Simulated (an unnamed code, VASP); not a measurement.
## Two plane-wave programs on GaN

INCAR

```
PREC     = Accurate       # precision mode
ENCUT    = 520            # plane-wave cutoff, eV
EDIFF    = 1E-6           # SCF threshold, eV
ISMEAR   = 0              # smearing method
SIGMA    = 0.05           # smearing width, eV
LREAL    = False          # projectors in reciprocal space
LASPH    = True           # aspherical terms in the spheres
NELM     = 80             # most SCF steps
ALGO     = Normal         # electronic algorithm
ISIF     = 2              # what is computed and relaxed
LWAVE    = False          # write WAVECAR
LCHARG   = False          # write CHGCAR
GGA      = PE             # functional
NBANDS   = 46             # bands
```

KPOINTS

```
Automatic mesh
0
Gamma
  8 8 3
```

The input POSCAR:

```
GaN
1.0
   -2.2742384928     -2.2742384928      0.0000000000
    2.2742384928     -2.2742384928      0.0000000000
    0.0000000000      0.0000000000     15.0969539710
Ga N
4 4
Direct
    0.5000000000      0.5000000000      0.1129816566
    0.0000000000      0.0000000000      0.2636238654
    0.5000000000      0.5000000000      0.4142660743
    0.0000000000      0.0000000000      0.5649082831
    0.5000000000      0.0000000000      0.1883027610
    0.0000000000      0.5000000000      0.3389449699
    0.5000000000      0.0000000000      0.4895871787
    0.0000000000      0.5000000000      0.0376605522
```

Input for the unnamed code:

```yaml
crystal:
  lattice:
    - [-2.2742384928, -2.2742384928, 0.0]
    - [2.2742384928, -2.2742384928, 0.0]
    - [0.0, 0.0, 15.096953971]
  atoms:
    - { symbol: Ga, position: [0.5, 0.5, 0.1129816566] }
    - { symbol: Ga, position: [0.0, 0.0, 0.2636238654] }
    - { symbol: Ga, position: [0.5, 0.5, 0.4142660743] }
    - { symbol: Ga, position: [0.0, 0.0, 0.5649082831] }
    - { symbol: "N", position: [0.5, 0.0, 0.188302761] }
    - { symbol: "N", position: [0.0, 0.5, 0.3389449699] }
    - { symbol: "N", position: [0.5, 0.0, 0.4895871787] }
    - { symbol: "N", position: [0.0, 0.5, 0.0376605522] }
basis:
  ecutwfc: 420
kpoints:
  mp_grid: { grid: [8, 8, 3] }
hamiltonian:
  xc: pbe
scf:
  occupations: { method: gaussian, width: 0.05 }
output:
  forces: true
  stress: true
  eigenvalues: true
```

Alike in both runs: task single point; functional PBE; k mesh 8 × 8 × 3; occupations gaussian, width 0.05 eV; no spin polarisation.

|  | VASP | unnamed code |
| --- | --- | --- |
| version | VASP 6.6.1 | unnamed code |
| potentials or method | VASP PAW PBE potentials, release 64 (Ga_d, N), cutoff 520 eV | scalar-relativistic, plane waves, PAW |
| valence electrons in the cell | 72 | 72 |

```tsv
	VASP	unnamed code	unnamed code less VASP
gap on the k mesh at the Fermi level (eV)	none	none	-
rms of the force components (eV/Å)	0.520	0.519	-0.0016
```

Atom by atom the forces differ by 0.007 eV/Å (rms over components). A gap of «none» marks a metal or a gap that the smearing closes. With one functional, cell and mesh, what is left measures potentials, basis and numerics.

Cost of the runs:

|  | unnamed code | VASP |
| --- | --- | --- |
| wall time | 24 s | not given |
| run on | 2 threads | 1 core |
| processor | Arm Neoverse V2 | Intel Xeon 8259CL |
| launch command | `dft run input.yaml --threads 2 --pin off --max-ram 5120MiB --backend cpu --events-out ev --progress --plain --runs-dir out` | `mpirun -np 1 vasp_std > vasp.out` |

Each time is that of a single run on a host shared with other jobs, which can slow it. A run may also have computed things that aren't shown. The unnamed code was a development build.
